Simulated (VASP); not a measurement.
RbLiAlH4:

```xyz
7
Lattice="0.0000 3.3014 3.3014 3.3014 0.0000 3.3014 3.3014 3.3014 0.0000" Properties=species:S:1:pos:R:3 pbc="T T T"
Rb    0.0000    0.0000    0.0000
Li    1.6507    1.6507    1.6507
Al    3.3014    3.3014    3.3014
H     3.9181    2.6848    3.9181
H     2.6848    2.6848    2.6848
H     2.6848    3.9181    3.9181
H     3.9181    3.9181    2.6848
```

The cell was generated, and may not be a known phase.

* Program: VASP 6.6.1
* Task: relaxation of cell and atoms
* Functional: PBE
* Potentials or basis: VASP PAW PBE potentials, release 64 (Rb_sv, Li_sv, Al, H)
* Cutoff: 750 eV
* k mesh: 4 × 4 × 4
* Occupations: gaussian, width 0.1 eV
* Spin: no spin polarisation

At the start: pressure 75.5 GPa; volume 10.28 Å³/atom.

Q: Where does the relaxation end?

A: Over 13 steps the energy falls by 2498.3 meV/atom and the volume is 18.06 Å³/atom (+75.7 %); space group F-43m (No. 216, to 0.1 Å) before and after.

The path:
| step | energy change (eV) | largest force (eV/Å) | pressure (GPa) | volume (Å³) |
| --- | --- | --- | --- | --- |
| 1 | 0.0000 | 22.0171 | 75.52 | 71.97 |
| 2 | 1.6814 | 16.5068 | 16.27 | 135.16 |
| 3 | -15.3170 | 3.7048 | 4.86 | 94.92 |
| 4 | -15.8395 | 2.9464 | 6.05 | 92.32 |
| 5 | -16.3418 | 0.5701 | 11.78 | 85.91 |
| 6 | -16.3518 | 1.0313 | 10.52 | 86.95 |
| 7 | -16.3533 | 0.8945 | 10.89 | 86.64 |
| 8 | -16.9465 | 0.5777 | 6.08 | 96.22 |
| 9 | -17.4093 | 0.2749 | 1.42 | 113.64 |
| 10 | -17.4734 | 0.2119 | 0.20 | 122.03 |
| 11 | -17.4820 | 0.1933 | -0.27 | 126.30 |
| 12 | -17.4821 | 0.1904 | -0.36 | 127.20 |
| 13 | -17.4881 | 0.0092 | 0.02 | 126.45 |

Final structure:
```xyz
7
Lattice="0.0000 3.9838 3.9838 3.9838 0.0000 3.9838 3.9838 3.9838 0.0000" Properties=species:S:1:pos:R:3 pbc="T T T"
Rb    0.0000    0.0000    0.0000
Li    1.9919    1.9919    1.9919
Al    3.9838    3.9838    3.9838
H     4.9349    3.0327    4.9349
H     3.0327    3.0327    3.0327
H     3.0327    4.9349    4.9349
H     4.9349    4.9349    3.0327
```

Caveat: the k points lie up to 0.34 Å⁻¹ apart in the final cell, too coarse for converged energies and pressures of a metal; the volume moved by over 15 % at a fixed basis, so the end points are rough; an odd number of electrons without spin polarisation forces a metal; a magnetic or distorted state may lie lower.

The PBE cell relaxation behind this (7 atoms in its input) needed 4.8 min of wall time on one MPI rank of Intel Xeon (Emerald Rapids). Command: `mpirun -np 1 vasp_std > vasp.out`. The host was shared, so the time is rough.
